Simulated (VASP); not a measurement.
Crystal: Cr.

```
Cr
1.0
    -1.44195    1.44195    1.44195
     1.44195   -1.44195    1.44195
     1.44195    1.44195   -1.44195
Cr
1
Direct
  0.00000 0.00000 0.00000
```

```yaml
Program: VASP 6.6.1
Task: relaxation of cell and atoms
Functional: PBE
Potentials_or_basis: VASP PAW PBE potentials, release 64 (Cr_pv)
Cutoff: 500 eV
k_mesh: 10 × 10 × 10
Occupations: gaussian, width 0.1 eV
Spin: no spin polarisation
```

At the start: pressure -9.1 GPa; volume 11.99 Å³/atom.

**Question.** How do energy, volume and symmetry change on relaxing?

**Answer.** Over 3 steps the energy falls by 13.1 meV/atom and the volume is 11.55 Å³/atom (-3.7 %); space group Im-3m (No. 229, to 0.05 Å).

Step by step:
```csv
step,energy change (eV),largest force (eV/Å),pressure (GPa),volume (Å³)
1,0.0000,0.0000,-9.13,11.99
2,0.0253,0.0000,18.54,10.84
3,-0.0131,0.0000,-0.17,11.55
```

Final structure:
```
Cr
1.0
    -1.42415    1.42415    1.42415
     1.42415   -1.42415    1.42415
     1.42415    1.42415   -1.42415
Cr
1
Direct
  0.00000 0.00000 0.00000
```

Caveat: the run has no spin polarisation.

Cost: the PBE cell relaxation behind this needed 9.6 s of wall time on one MPI rank of Intel Xeon 6975P-C. Command: `mpirun -np 1 vasp_std > vasp.out`. The host was shared with other jobs, which can slow a run.
